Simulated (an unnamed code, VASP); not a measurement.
## TaN: VASP beside the unnamed code

```xyz
2
Lattice="0.0000 2.2086 2.2086 2.2086 0.0000 2.2086 2.2086 2.2086 0.0000" Properties=species:S:1:pos:R:3 pbc="T T T"
Ta    2.2176    2.2176    2.2176
N    -0.1155   -0.1155   -0.1155
```

Change from the starting cell: mode 4 (383.7 1/cm) frozen in, largest displacement -0.200 Å.

Alike in both runs: task single point; functional PBE; k mesh 24 × 24 × 24; occupations gaussian, width 0.15 eV; no spin polarisation.

```csv
,VASP,unnamed code
version,VASP 6.6.1,unnamed code
potentials or method,"VASP PAW PBE potentials, release 64 (Ta_pv, N)","scalar-relativistic, plane waves, PAW"
plane-wave cutoff (eV),600,420
valence electrons in the cell,16,18
```

```tsv
	VASP	unnamed code	unnamed code less VASP
gap on the k mesh at the Fermi level (eV)	none	none	-
pressure (GPa)	8.0	7.2	-0.73
traceless stress, the component that is largest in VASP (GPa)	-1.92	-1.90	+0.023
rms of the force components (eV/Å)	1.066	1.058	-0.0077
```

Atom by atom the forces differ by 0.008 eV/Å (rms over components). A gap of «none» marks a metal or a gap that the smearing closes. The functional is the same, so the differences come from potentials, cutoffs and numerics. VASP's potentials hold 16 valence electrons a cell and the unnamed code's 18, so a difference there can come from the potentials and not from the codes.

Neither program's run includes spin-orbit coupling.

How long it took:

- unnamed code: 21 s of wall time on 2 threads of an Intel Xeon Platinum 8259CL (Skylake/Cascade Lake), started by `dft run input.yaml --threads 2 --pin off --max-ram 5120MiB --backend cpu --events-out ev --progress --plain --runs-dir out`.

Each run was timed once on a host shared with other jobs, which can slow it. A run may also have computed things that aren't shown. The unnamed code was a development build. These times show the scale of the cost.
